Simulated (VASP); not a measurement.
Zn, 2 atoms in the cell. Symmetry: P6_3/mmc, No. 194, hexagonal system. Conventional cell: a = 2.656 Å, b = 2.656 Å, c = 4.930 Å, α = 90.00°, β = 90.00°, γ = 120.00°. Zn (site symmetry -6m2) has 12 Zn at 2.66 to 2.90 Å within 3.5 Å. 

| Property | Result |
| --- | --- |
| Program | VASP 6.6.1 |
| Task | single point |
| Functional | PBE |
| Potentials or basis | VASP PAW PBE potentials, release 64 (Zn) |
| Cutoff | 520 eV |
| k mesh | 18 × 18 × 8 |
| Occupations | fermi-dirac, width 0.03 eV |
| Spin | no spin polarisation |
| Dipole correction | no |
| Further INCAR settings | ALGO = Normal; EDIFF = 1e-07; NBANDS = 19 |

Potentials or basis: VASP PAW PBE potentials, release 64 (Zn).

The run is started by

```console
$ cat potpaw_PBE.64/Zn/POTCAR > POTCAR
$ mpirun -np 1 vasp_std > vasp.out
```

Hardware: 1 thread of Intel(R) Xeon(R) Platinum 8259CL CPU @ 2.50GHz (Skylake/Cascade Lake) (shared host).

Question: Estimate the wall time of this run.

Answer: It took 70 s on 1 thread of Intel(R) Xeon(R) Platinum 8259CL CPU @ 2.50GHz (Skylake/Cascade Lake) (shared host), peak memory 0.2 GiB. Counts: scf iterations 13, k points 185.
